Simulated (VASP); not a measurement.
# GaSb (R3m) in VASP: single point with PBEsol

Aim: the single point of GaSb with PBEsol.

Everything below comes from runs of VASP 6.6.1. Logs are shortened: lines on timing, memory, paths and dates and some standing lists are left out, and cuts for length are marked.

## 1. The cell of the first run

Symmetry: R3m, No. 160, trigonal system. Conventional cell: a = 4.323 Å, b = 4.323 Å, c = 10.565 Å, α = 90.00°, β = 90.00°, γ = 120.00°. Within 3.5 Å of Ga (site symmetry 3m) lie 4 Sb at 2.65 Å. Sb (site symmetry 3m) has 4 Ga at 2.65 Å within 3.5 Å.

## 2. Single point, PBEsol

File INCAR:

```
ALGO = Normal ; EDIFF = 1E-6
ENCUT = 400 ; GGA = PS
GGA_COMPAT = False ; ISIF = 2
ISMEAR = -1 ; LASPH = True
LCHARG = True ; LELF = True
LREAL = False ; LVHAR = True
LWAVE = False ; NBANDS = 36
NELM = 120 ; PREC = Accurate
SIGMA = 0.05
```

File KPOINTS:

```
k-points
0
Gamma
  6 6 3
```

File POSCAR:

```
GaSb
1.0
    3.0566970000     -3.0566970000      0.0000000000
    0.0000000000      3.0566970000     -3.0566970000
    6.0999529980      6.0999529980      6.0999529980
Ga Sb
3 3
Direct
    0.0000000000      0.0000000000      0.9998060000
    0.3333330000      0.6666670000      0.3331390000
    0.6666670000      0.3333330000      0.6664720000
    0.0000000000      0.0000000000      0.2501940000
    0.3333330000      0.6666670000      0.5835280000
    0.6666670000      0.3333330000      0.9168610000
```

Potentials or basis: VASP PAW PBE potentials, release 64 (Ga_d, Sb).

On the command line:

```sh
> cat potpaw_PBE.64/Ga_d/POTCAR potpaw_PBE.64/Sb/POTCAR > POTCAR
> mpirun -np 1 vasp_std > vasp.out
```

OUTCAR:

```text
EDIFF = 1E-6
   ENCUT = 400
   GGA = PS
   ISIF = 2
   ISMEAR = -1
   LASPH = True
   LREAL = False
   NELM = 120
   PREC = Accurate

 ion  position               nearest neighbor table
   1  0.000  0.000  1.000-   6 2.65   6 2.65   6 2.65   4 2.65
   2  0.333  0.667  0.333-   4 2.65   4 2.65   4 2.65   5 2.65
   3  0.667  0.333  0.666-   5 2.65   5 2.65   5 2.65   6 2.65
   4  0.000  0.000  0.250-   2 2.65   2 2.65   2 2.65   1 2.65
   5  0.333  0.667  0.584-   3 2.65   3 2.65   3 2.65   2 2.65
   6  0.667  0.333  0.917-   1 2.65   1 2.65   1 2.65   3 2.65

  LATTYP: Found a hexagonal cell.
 ALAT       =     4.3228223535
 C/A-ratio  =     2.4441042570

  Lattice vectors:

 A1 = (   3.0566970000,  -3.0566970000,   0.0000000000)
 A2 = (   0.0000000000,   3.0566970000,  -3.0566970000)
 A3 = (   6.0999529980,   6.0999529980,   6.0999529980)

Analysis of symmetry for initial positions (statically):
=====================================================================
 Subroutine PRICEL returns following result:

  LATTYP: Found a trigonal (rhomboedric) cell.
 ALAT       =     4.3164842131
 COS(alpha) =     0.4985308163

  Lattice vectors:

 A1 = (   3.0522136138,  -0.0044803295,   3.0522136138)
 A2 = (   3.0522136138,   3.0522166705,  -0.0044833862)
 A3 = (  -0.0044742296,   3.0522166570,   3.0522227704)

   3 primitive cells build up your supercell.

 Routine SETGRP: Setting up the symmetry group for a
 hexagonal supercell.

 Subroutine GETGRP returns: Found  6 space group operations
 (whereof  6 operations were pure point group operations)
 out of a pool of 24 trial point group operations.

The static configuration has the point symmetry C_3v.

Analysis of symmetry for dynamics (positions and initial velocities):
=====================================================================
 Subroutine PRICEL returns following result:

  LATTYP: Found a trigonal (rhomboedric) cell.
 ALAT       =     4.3164842131
 COS(alpha) =     0.4985308163

  Lattice vectors:

 A1 = (   3.0522136138,  -0.0044803295,   3.0522136138)
 A2 = (   3.0522136138,   3.0522166705,  -0.0044833862)
 A3 = (  -0.0044742296,   3.0522166570,   3.0522227704)

   3 primitive cells build up your supercell.

 Routine SETGRP: Setting up the symmetry group for a
 hexagonal supercell.
[... 93 lines left out ...]
   LSORBIT =      F    spin-orbit coupling
   LASPH  =      T    aspherical Exc in radial PAW
   ENCUT  =  400.0 eV  29.40 Ry    5.42 a.u.   7.05  7.05 17.23*2*pi/ulx,y,z
   NELM   =    120;   NELMIN=  2; NELMDL= -5     # of ELM steps
   EDIFF  = 0.1E-05   stopping-criterion for ELM
   LREAL  =      F    real-space projection
   EDIFFG = 0.1E-04   stopping-criterion for IOM
   NSW    =      0    number of steps for IOM
   IBRION =     -1    ionic relax: 0-MD 1-quasi-New 2-CG
   NFREE  =      0    steps in history (QN), initial steepest desc. (CG)
   ISIF   =      2    stress and relaxation
   ISYM   =      2    0-nonsym 1-usesym 2-fastsym
   POTIM  = 0.5000    time-step for ionic-motion
   TEBEG  =    0.0;   TEEND  =   0.0 temperature during run
   PSTRESS=    0.0 pullay stress
   NELECT =      54.0000    total number of electrons
   NUPDOWN=      -1.0000    fix difference up-down
   EMIN   =  10.00;   EMAX   =-10.00  energy-range for DOS
   EFERMI =   0.00;   METHOD = LEGACY
   ISMEAR =    -1;   SIGMA  =   0.05  broadening in eV -4-tet -1-fermi 0-gaus
   EFERMI_NEDOS =   21; number of points for ismear=-14 and -15
   IALGO  =     38    algorithm
   IMIX   =      4    mixing-type and parameters
     AMIX     =   0.40;   BMIX     =  1.00
     AMIX_MAG =   1.60;   BMIX_MAG =  1.00
  volume/ion in A,a.u.               =      28.50       192.31
  Fermi-wavevector in a.u.,A,eV,Ry     =   1.114864  2.106788 16.910978  1.242922
  Thomas-Fermi vector in A             =   2.251463
   LORBIT       =      0    0 simple, 1 ext, 2 COOP (PROOUT), +10 PAW based schemes
   GGA     = PS    functional components
   LHFCALC =     F    Hartree Fock is set to
   AEXX    =    0.0000 exact exchange contribution
   IVDW    =     0    specifies the selected vdW correction
   LEPSILON=     F    determine dielectric tensor
   LRPA    =     F    only Hartree local field effects (RPA)
 non-spin polarized calculation
  energy-cutoff  :      400.00
  volume of cell :      170.98
 maximum number of plane-waves:      3117
   NGX = 15   NGY = 15   NGZ = 35

 number of electron      53.9999987 magnetization

 Free energy of the ion-electron system (eV)
  ---------------------------------------------------
  ext. energy  EPLUGINS =         0.00000000
  ---------------------------------------------------
  free energy    TOTEN  =       -24.41341235 eV

  energy without entropy =      -24.41121735  energy(sigma->0) =      -24.41231485

 E-fermi :   4.8414     XC(G=0):  -9.2841

 val. band max:        4.8048240195   @ k =   0.0000   0.0000   0.0000
 cond. band min:       5.1305694445   @ k =   0.0000   0.0000   0.3333
 fundamental gap:      0.3257454250
 Fermi energy:         4.8414282476

 k-point     1 :       0.0000    0.0000    0.0000
  band No.  band energies     occupation
      1     -10.2503      2.00000
      2     -10.2502      2.00000
      3     -10.2280      2.00000
      4     -10.2264      2.00000
      5     -10.2264      2.00000
      6     -10.2175      2.00000
[... 652 lines left out ...]
     35      10.1390      0.00000
     36      10.1390      0.00000

------------------------ aborting loop because EDIFF is reached ----------------------------------------

  FORCE on cell =-STRESS in cart. coord.  units (eV):
  Direction    XX          YY          ZZ          XY          YZ          ZX
  --------------------------------------------------------------------------------------
  -------------------------------------------------------------------------------------
  Total        0.0206767      0.0206767      0.0206767     -0.0325164     -0.0325164     -0.0325164
  in kB        0.1937487      0.1937487      0.1937487     -0.3046914     -0.3046914     -0.3046914
  external PRESSURE =       0.1937487 kB  Pullay stress =       0.0000000 kB

 VOLUME and BASIS-vectors are now :
 -----------------------------------------------------------------------------
  energy-cutoff  :      400.00
  volume of cell :      170.98
      direct lattice vectors                 reciprocal lattice vectors
     3.056697000 -3.056697000  0.000000000     0.218100344 -0.109050172 -0.109050172
     0.000000000  3.056697000 -3.056697000     0.109050172  0.109050172 -0.218100344
     6.099952998  6.099952998  6.099952998     0.054645230  0.054645230  0.054645230

 POSITION                                       TOTAL-FORCE (eV/Angst)
 -----------------------------------------------------------------------------------
      6.09877      6.09877      6.09877         0.003678      0.003678      0.003678
      3.05103      3.05103     -0.00567         0.003678      0.003678      0.003678
      6.10325      3.04655      3.04655         0.003678      0.003678      0.003678
      1.52617      1.52617      1.52617        -0.003678     -0.003678     -0.003678
      4.57839      4.57839      1.52169        -0.003678     -0.003678     -0.003678
      7.63061      4.57391      4.57391        -0.003678     -0.003678     -0.003678
 -----------------------------------------------------------------------------------
    total drift:                                0.001178      0.001185      0.001181

  FREE ENERGIE OF THE ION-ELECTRON SYSTEM (eV)
  ---------------------------------------------------
  free  energy   TOTEN  =       -24.4134123473 eV

  energy  without entropy=      -24.4112173462  energy(sigma->0) =      -24.41231485
```

OSZICAR:

```text
N       E                     dE             d eps       ncg     rms          rms(c)
DAV:   1     0.350341086794E+03    0.35034E+03   -0.21149E+04  1248   0.162E+03
DAV:   2     0.213948766188E+02   -0.32895E+03   -0.31941E+03  1360   0.403E+02
DAV:   3    -0.228163846463E+02   -0.44211E+02   -0.43166E+02  1416   0.126E+02
DAV:   4    -0.246660590530E+02   -0.18497E+01   -0.18391E+01  1444   0.274E+01
DAV:   5    -0.247166492942E+02   -0.50590E-01   -0.50527E-01  1652   0.445E+00    0.558E+00
DAV:   6    -0.244907504389E+02    0.22590E+00   -0.31771E-01  1700   0.664E+00    0.319E+00
DAV:   7    -0.244114419200E+02    0.79309E-01   -0.17777E-01  1416   0.263E+00    0.522E-01
DAV:   8    -0.244126694947E+02   -0.12276E-02   -0.29434E-02  1420   0.171E+00    0.140E-01
DAV:   9    -0.244132968145E+02   -0.62732E-03   -0.26007E-03  1652   0.393E-01    0.407E-02
DAV:  10    -0.244133889889E+02   -0.92174E-04   -0.34188E-04  1500   0.189E-01    0.172E-02
DAV:  11    -0.244134054678E+02   -0.16479E-04   -0.51149E-05  1540   0.401E-02    0.770E-03
DAV:  12    -0.244134121929E+02   -0.67251E-05   -0.10718E-05  1248   0.188E-02    0.315E-03
DAV:  13    -0.244134123473E+02   -0.15439E-06   -0.52961E-07   996   0.539E-03
   1 F= -.24413412E+02 E0= -.24412315E+02  d E =-.219500E-02
```

stdout:

```text
POSCAR found type information on POSCAR GaSb
 POSCAR found :  2 types and       6 ions
 scaLAPACK will be used
 -----------------------------------------------------------------------------
|                                                                             |
|                                                                             |
|     You enforced a specific xc type in the INCAR file but a different       |
|     I HOPE YOU KNOW WHAT YOU ARE DOING!                                     |
|                                                                             |
 -----------------------------------------------------------------------------

 LDA part: xc-table for (Slater+PW92), standard interpolation
 POSCAR, INCAR and KPOINTS ok, starting setup
 FFT: planning ... GRIDC
 FFT: planning ... GRID_SOFT
 FFT: planning ... GRID
 WAVECAR not read
 entering main loop
```

Wall time 62 s (1 thread of Intel Xeon 8481C, shared host); peak memory 0.24 GiB.

Results:

```yaml
Free_energy: -24.4134 eV
Pressure: 0.0 GPa
Largest_force: 0.006 eV/Å
Band_gap_on_the_k_mesh: 0.01 eV
```

Forces in eV/Å, atoms in the order of the input:
```
Ga   0.004  0.004  0.004
Ga   0.004  0.004  0.004
Ga   0.004  0.004  0.004
Sb  -0.004 -0.004 -0.004
Sb  -0.004 -0.004 -0.004
Sb  -0.004 -0.004 -0.004
```

Caveat: the smearing spreads over this small gap; semilocal functionals underestimate gaps, and a narrow one can read as zero; the PAW data sets were made with another functional, which shifts forces and pressure a little; spin-orbit coupling is left out, which moves the levels of the heavy elements.

The gap in the log of VASP goes by the Fermi energy; the results here count the filled bands.